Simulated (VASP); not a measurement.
A run of VASP 6.6.1:

The input INCAR:

```
PREC     = Accurate       # precision mode
ENCUT    = 600            # plane-wave cutoff, eV
EDIFF    = 1E-6           # SCF threshold, eV
ISMEAR   = -1             # smearing method
SIGMA    = 0.1            # smearing width, eV
LREAL    = F              # projectors in reciprocal space
LASPH    = T              # aspherical terms in the spheres
NELM     = 120            # most SCF steps
ALGO     = Normal         # electronic algorithm
ISIF     = 2              # what is computed and relaxed
LWAVE    = F              # write WAVECAR
LCHARG   = F              # write CHGCAR
GGA      = PE             # functional
NBANDS   = 11             # bands
GGA_COMPAT= F
```

The input KPOINTS:

```
regular mesh
0
Gamma
  12 12 12
```

File POSCAR:

```
Ni
1.0
    0.0000000000      1.7677500000      1.7677500000
    1.7677500000      0.0000000000      1.7677500000
    1.7677500000      1.7677500000      0.0000000000
Ni
1
Direct
    0.0000000000      0.0000000000      0.0000000000
```

Potentials or basis: VASP PAW PBE potentials, release 64 (Ni).

Launch:

```bash
$ cat potpaw_PBE.64/Ni/POTCAR > POTCAR
$ mpirun -np 1 vasp_std > vasp.out
```

Hardware: 1 thread of Intel Xeon 8481C, on a shared host.

Task: How long does it take, and how much memory?

Result: Run time: 7.5 s on 1 thread of Intel Xeon 8481C, with other jobs on the host, peak memory 0.13 GiB. Counts: scf iterations 12, k points 72.
